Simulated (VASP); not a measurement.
# NiPt (R-3m) in VASP: notebook

The runs below take NiPt through single point, with LDA.

Program: VASP 6.6.1. These are calculated values, not measurements. Logs are shortened: lines on timing, memory, paths and dates and some standing lists are left out, and cuts for length are marked.

**1. The cell of the first run**

The structure is trigonal, space group R-3m (No. 166). Conventional cell: a = 2.707 Å, b = 2.707 Å, c = 12.689 Å, α = 90.00°, β = 90.00°, γ = 120.00°. Within 3.5 Å of Ni (site symmetry -3m) lie 6 Pt at 2.63 Å and 6 Ni at 2.71 Å. Pt (site symmetry -3m) has 6 Ni at 2.63 Å and 6 Pt at 2.71 Å within 3.5 Å.

**2. Single point, LDA, collinear spin, ferromagnetic start**

INCAR

```
PREC = Accurate
ENCUT = 520
EDIFF = 1E-7
ISMEAR = -1
SIGMA = 0.1
LREAL = F
LASPH = T
NELM = 150
ALGO = Normal
ISIF = 2
LWAVE = F
LCHARG = F
ISPIN = 2
MAGMOM = -1.5 0
LORBIT = 11
LMAXMIX = 4
GGA = CA
NBANDS = 21
```

KPOINTS

```
Automatic mesh
0
Gamma
  9 9 9
```

POSCAR

```
NiPt
1.0
    1.3535998424      0.7815012334      4.2296453483
   -1.3535998424      0.7815012334      4.2296453483
    0.0000000000     -1.5630024668      4.2296453483
Ni Pt
1 1
Direct
    0.0000000000      0.0000000000      0.0000000000
    0.5000000000      0.5000000000      0.5000000000
```

Potentials or basis: VASP PAW LDA potentials, release 64 (Ni, Pt).

Run with:

```
$ cat potpaw_LDA.64/Ni/POTCAR potpaw_LDA.64/Pt/POTCAR > POTCAR
$ mpirun -np 1 vasp_std > vasp.out
```

OUTCAR:

```text
PREC = Accurate
   ENCUT = 520
   EDIFF = 1E-7
   ISMEAR = -1
   LREAL = F
   LASPH = T
   NELM = 150
   ISIF = 2
   ISPIN = 2
   LORBIT = 11
   GGA = CA

 ion  position               nearest neighbor table
   1  0.000  0.000  0.000-   2 2.63   2 2.63   2 2.63   2 2.63   2 2.63   2 2.63
   2  0.500  0.500  0.500-   1 2.63   1 2.63   1 2.63   1 2.63   1 2.63   1 2.63

  LATTYP: Found a trigonal (rhomboedric) cell.
 ALAT       =     4.5091990956
 COS(alpha) =     0.8197763573

  Lattice vectors:

 A1 = (   1.3535998424,   0.7815012334,   4.2296453483)
 A2 = (  -1.3535998424,   0.7815012334,   4.2296453483)
 A3 = (   0.0000000000,  -1.5630024668,   4.2296453483)

Analysis of symmetry for initial positions (statically):
=====================================================================
 Subroutine PRICEL returns:
 Original cell was already a primitive cell.

 Routine SETGRP: Setting up the symmetry group for a
 trigonal (rhombohedral) supercell.

 Subroutine GETGRP returns: Found 12 space group operations
 (whereof 12 operations were pure point group operations)
 out of a pool of 12 trial point group operations.

The static configuration has the point symmetry D_3d.

Analysis of symmetry for dynamics (positions and initial velocities):
=====================================================================
 Subroutine PRICEL returns:
 Original cell was already a primitive cell.

 Routine SETGRP: Setting up the symmetry group for a
 trigonal (rhombohedral) supercell.

 Subroutine GETGRP returns: Found 12 space group operations
 (whereof 12 operations were pure point group operations)
 out of a pool of 12 trial point group operations.

The dynamic configuration has the point symmetry D_3d.

Analysis of structural, dynamic, and magnetic symmetry:
=====================================================================
 Subroutine PRICEL returns:
 Original cell was already a primitive cell.

 Routine SETGRP: Setting up the symmetry group for a
 trigonal (rhombohedral) supercell.

 Subroutine GETGRP returns: Found 12 space group operations
 (whereof 12 operations were pure point group operations)
 out of a pool of 12 trial point group operations.

The overall configuration has the point symmetry D_3d.

 Subroutine INISYM returns: Found 12 space group operations
 (whereof 12 operations are pure point group operations),
 and found     1 'primitive' translations

----------------------------------------------------------------------------------------

                                     Primitive cell

  volume of cell :      26.8457

  direct lattice vectors                    reciprocal lattice vectors
     1.353599842  0.781501233  4.229645348     0.369385386  0.213264752  0.078808814
    -1.353599842  0.781501233  4.229645348    -0.369385386  0.213264752  0.078808814
     0.000000000 -1.563002467  4.229645348     0.000000000 -0.426529504  0.078808814

  length of vectors
     4.509199096  4.509199096  4.509199096     0.433749060  0.433749060  0.433749060

  position of ions in fractional coordinates (direct lattice)
     0.000000000  0.000000000  0.000000000
     0.500000000  0.500000000  0.500000000

  ion indices of the primitive-cell ions
   primitive index   ion index
                 1           1
                 2           2

----------------------------------------------------------------------------------------

 KPOINTS: Automatic mesh

Automatic generation of k-mesh.
 Grid dimensions read from file:
 generate k-points for:    9    9    9

 Generating k-lattice:

  Cartesian coordinates                     Fractional coordinates (reciprocal lattice)
     0.041042821  0.023696084  0.008756535     0.111111111  0.000000000  0.000000000
    -0.041042821  0.023696084  0.008756535     0.000000000  0.111111111  0.000000000
     0.000000000 -0.047392167  0.008756535     0.000000000  0.000000000  0.111111111

  Length of vectors
     0.048194340  0.048194340  0.048194340

  Shift w.r.t. Gamma in fractional coordinates (k-lattice)
     0.000000000  0.000000000  0.000000000

 Subroutine IBZKPT returns following result:
 ===========================================

 Found     85 irreducible k-points:

 Following reciprocal coordinates:
            Coordinates               Weight
  0.000000  0.000000  0.000000      1.000000
  0.111111 -0.000000  0.000000      6.000000
  0.222222 -0.000000  0.000000      6.000000
  0.333333 -0.000000  0.000000      6.000000
  0.444444 -0.000000  0.000000      6.000000
  0.111111  0.111111  0.000000      6.000000
[... 16 lines left out ...]
 -0.333333  0.333333  0.000000      6.000000
  0.444444  0.444444  0.000000      6.000000
 [... further k-points ...]
   k-points           NKPTS =     85   k-points in BZ     NKDIM =     85   number of bands    NBANDS=     21
   number of dos      NEDOS =    301   number of ions     NIONS =      2
   total plane-waves  NPLWV =  46656
   dimension x,y,z NGX =    36 NGY =   36 NGZ =   36
   dimension x,y,z NGXF=    72 NGYF=   72 NGZF=   72
   ions per type =               1   1
   NGX,Y,Z   is equivalent  to a cutoff of  13.27, 13.27, 13.27 a.u.
   NGXF,Y,Z  is equivalent  to a cutoff of  26.55, 26.55, 26.55 a.u.
 SYSTEM =  unknown system
   PREC   = accura    normal or accurate (medium, high low for compatibility)
   ISTART =      0    job   : 0-new  1-cont  2-samecut
   ICHARG =      2    charge: 1-file 2-atom 10-const
   ISPIN  =      2    spin polarized calculation?
   LNONCOLLINEAR =      F non collinear calculations
   LSORBIT =      F    spin-orbit coupling
   LASPH  =      T    aspherical Exc in radial PAW
   ENCUT  =  520.0 eV  38.22 Ry    6.18 a.u.   8.38  8.38  8.38*2*pi/ulx,y,z
   NELM   =    150;   NELMIN=  2; NELMDL= -5     # of ELM steps
   EDIFF  = 0.1E-06   stopping-criterion for ELM
   LREAL  =      F    real-space projection
   EDIFFG = 0.1E-05   stopping-criterion for IOM
   NSW    =      0    number of steps for IOM
   IBRION =     -1    ionic relax: 0-MD 1-quasi-New 2-CG
   NFREE  =      0    steps in history (QN), initial steepest desc. (CG)
   ISIF   =      2    stress and relaxation
   ISYM   =      2    0-nonsym 1-usesym 2-fastsym
   POTIM  = 0.5000    time-step for ionic-motion
   TEBEG  =    0.0;   TEEND  =   0.0 temperature during run
   PSTRESS=    0.0 pullay stress
   NELECT =      20.0000    total number of electrons
   NUPDOWN=      -1.0000    fix difference up-down
   EMIN   =  10.00;   EMAX   =-10.00  energy-range for DOS
   EFERMI =   0.00;   METHOD = LEGACY
   ISMEAR =    -1;   SIGMA  =   0.10  broadening in eV -4-tet -1-fermi 0-gaus
   EFERMI_NEDOS =   21; number of points for ismear=-14 and -15
   IALGO  =     38    algorithm
   IMIX   =      4    mixing-type and parameters
     AMIX     =   0.40;   BMIX     =  1.00
     AMIX_MAG =   1.60;   BMIX_MAG =  1.00
  volume/ion in A,a.u.               =      13.42        90.58
  Fermi-wavevector in a.u.,A,eV,Ry     =   1.484088  2.804520 29.967082  2.202518
  Thomas-Fermi vector in A             =   2.597669
   LORBIT       =     11    0 simple, 1 ext, 2 COOP (PROOUT), +10 PAW based schemes
   GGA     = CA    functional components
   LHFCALC =     F    Hartree Fock is set to
   AEXX    =    0.0000 exact exchange contribution
   IVDW    =     0    specifies the selected vdW correction
   LEPSILON=     F    determine dielectric tensor
   LRPA    =     F    only Hartree local field effects (RPA)
 spin polarized calculation
  energy-cutoff  :      520.00
  volume of cell :       26.85
 maximum number of plane-waves:       735
 NGX is ok and might be reduce to    36

 number of electron      19.9999997 magnetization      -0.8209307

 Free energy of the ion-electron system (eV)
  ---------------------------------------------------
  ext. energy  EPLUGINS =         0.00000000
  ---------------------------------------------------
  free energy    TOTEN  =       -14.15354187 eV

  energy without entropy =      -14.04952680  energy(sigma->0) =      -14.10153433

 E-fermi :   9.8169     XC(G=0): -13.4366

 val. band max:        9.8134121590   @ k =  -0.3333  -0.4444   0.2222
 cond. band min:       9.8196758658   @ k =  -0.3333  -0.3333   0.1111
 fundamental gap:      0.0062637068
 Fermi energy:         9.8169498647

 spin component 1

 k-point     1 :       0.0000    0.0000    0.0000
  band No.  band energies     occupation
      1       0.1304      1.00000
      2       3.5636      1.00000
      3       5.9995      1.00000
      4       5.9995      1.00000
      5       7.6439      1.00000
      6       7.6439      1.00000
[... 13 lines left out ...]
     20      34.4089      0.00000
     21      35.1257      0.00000
[... 529 lines left out ...]
 k-point    24 :       0.4444    0.4444    0.0000
  band No.  band energies     occupation
      1       2.8541      1.00000
      2       3.8141      1.00000
      3       5.3270      1.00000
      4       6.9620      1.00000
      5       8.1006      1.00000
      6       8.9123      0.99988
[... 13 lines left out ...]
     20      31.2262      0.00000
     21      33.3580      0.00000

 [... further k-points ...]

 spin component 2

 k-point     1 :       0.0000    0.0000    0.0000
  band No.  band energies     occupation
      1       0.0936      1.00000
      2       3.4572      1.00000
      3       5.8877      1.00000
      4       5.8877      1.00000
      5       7.2603      1.00000
      6       7.2603      1.00000
[... 13 lines left out ...]
     20      34.4060      0.00000
     21      35.0065      0.00000
[... 529 lines left out ...]
 k-point    24 :       0.4444    0.4444    0.0000
  band No.  band energies     occupation
      1       2.7684      1.00000
      2       3.6989      1.00000
      3       5.0555      1.00000
      4       6.6848      1.00000
      5       7.6137      1.00000
      6       8.8402      0.99994
[... 13 lines left out ...]
     20      31.1348      0.00000
     21      33.2853      0.00000

 [... further k-points ...]

------------------------ aborting loop because EDIFF is reached ----------------------------------------

  FORCE on cell =-STRESS in cart. coord.  units (eV):
  Direction    XX          YY          ZZ          XY          YZ          ZX
  --------------------------------------------------------------------------------------
  -------------------------------------------------------------------------------------
  Total       -2.2690275     -2.2690275     -2.0720917      0.0000000      0.0000000      0.0000000
  in kB     -135.4176212   -135.4176212   -123.6643114      0.0000000      0.0000000      0.0000000
  external PRESSURE =    -131.4998513 kB  Pullay stress =       0.0000000 kB

 VOLUME and BASIS-vectors are now :
 -----------------------------------------------------------------------------
  energy-cutoff  :      520.00
  volume of cell :       26.85
      direct lattice vectors                 reciprocal lattice vectors
     1.353599842  0.781501233  4.229645348     0.369385386  0.213264752  0.078808814
    -1.353599842  0.781501233  4.229645348    -0.369385386  0.213264752  0.078808814
     0.000000000 -1.563002467  4.229645348     0.000000000 -0.426529504  0.078808814

 POSITION                                       TOTAL-FORCE (eV/Angst)
 -----------------------------------------------------------------------------------
      0.00000      0.00000      0.00000         0.000000      0.000000      0.000000
      0.00000      0.00000      6.34447         0.000000     -0.000000      0.000000
 -----------------------------------------------------------------------------------
    total drift:                                0.000000      0.000000      0.000000

  FREE ENERGIE OF THE ION-ELECTRON SYSTEM (eV)
  ---------------------------------------------------
  free  energy   TOTEN  =       -14.1535418745 eV

  energy  without entropy=      -14.0495267952  energy(sigma->0) =      -14.10153433

 total charge

# of ion       s       p       d       tot
------------------------------------------
    1        0.426   0.418   8.330   9.174
    2        0.699   0.657   8.035   9.391
--------------------------------------------------
tot          1.125   1.075  16.365  18.565

 magnetization (x)

# of ion       s       p       d       tot
------------------------------------------
    1        0.003   0.007  -0.672  -0.662
    2        0.002   0.012  -0.180  -0.166
--------------------------------------------------
tot          0.005   0.019  -0.852  -0.827
```

Run time: 93 s. Hardware: 1 thread of Intel Xeon 6975P-C (Granite Rapids), shared host; peak memory 0.24 GiB.

Results:

| Quantity | Value |
| --- | --- |
| Free energy | -14.1535 eV |
| Pressure | -13.1 GPa |
| Net moment | -0.82 μB per cell |
| Site moments | Ni -0.66; Pt -0.17 μB |
| Valence electrons inside the program's atomic spheres | Ni 9.17; Pt 9.39 |

Caveat: the cell stands under tension; spin-orbit coupling is left out, which moves the levels of the heavy elements.

(Part 1 of 2 ends here.)
